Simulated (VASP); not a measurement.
Wanted: the native input for a VASP 6.6.1 run.

```yaml
Task: relaxation of cell and atoms
Functional: PBE
Potentials_or_basis: VASP PAW PBE potentials, release 64 (Ba_sv, Pr_3, Br), 4f in core
Cutoff: 500 eV
k_mesh: 6 × 6 × 8
Occupations: gaussian, width 0.1 eV
Spin: no spin polarisation
Dipole_correction: no
Further_INCAR_settings: ALGO = Normal; EDIFF = 1e-07; IBRION = 2; EDIFFG = -0.01; NSW = 100; ISIF = 3
```

The structure of Ba3PrBr lies in POSCAR:

```
Ba3PrBr
1.0
    8.3870837175      0.0000000000      0.0000000000
   -4.1935418588      7.2634275630      0.0000000000
    0.0000000000      0.0000000000      5.6927357392
Ba Pr Br
3 1 1
Direct
    0.5000000000      0.0000000000      0.0000000000
    0.0000000000      0.5000000000      0.0000000000
    0.5000000000      0.5000000000      0.0000000000
    0.0000000000      0.0000000000      0.0000000000
    0.0000000000      0.0000000000      0.5000000000
```

The cell was generated, and may not be a known phase.

One way to write it, as run:

INCAR

```
ALGO = Normal ; EDIFF = 1E-7
EDIFFG = -0.01 ; ENCUT = 500
GGA = PE ; GGA_COMPAT = False
IBRION = 2 ; ISIF = 3
ISMEAR = 0 ; LASPH = True
LCHARG = False ; LMAXMIX = 6
LREAL = False ; LWAVE = False
NELM = 200 ; NELMIN = 4
NSW = 100 ; PREC = Accurate
SIGMA = 0.1
```

KPOINTS

```
k-points
0
Gamma
  6 6 8
```

Potentials or basis: VASP PAW PBE potentials, release 64 (Ba_sv, Pr_3, Br), 4f in core.

The run is started by

```bash
$ cat potpaw_PBE.64/Ba_sv/POTCAR potpaw_PBE.64/Pr_3/POTCAR potpaw_PBE.64/Br/POTCAR > POTCAR
$ mpirun -np 1 vasp_std > vasp.out
```

It gave:

- Relaxed volume: 70.32 Å³/atom
- Relaxed cell: a = 8.457 Å, b = 8.457 Å, c = 5.676 Å, α = 90.00°, β = 90.00°, γ = 120.00°
- Space group after relaxing (to 0.1 Å): P6/mmm (No. 191)
- Energy gained by relaxing: 0.7 meV/atom
- Ionic steps: 4
- Pressure after relaxing: 0.0 GPa
- Band gap on the k mesh: zero (bands 24 and 25 overlap by 0.54 eV)

Caveat: spin-orbit coupling is left out, which moves the levels of the heavy elements; the 4f electrons are frozen in the core, so they carry no moment and show no levels; the run has no spin polarisation.

It took 9.2 min on 1 thread of Intel(R) Xeon(R) 6975P-C (Granite Rapids), on a shared host, peak memory 0.67 GiB.
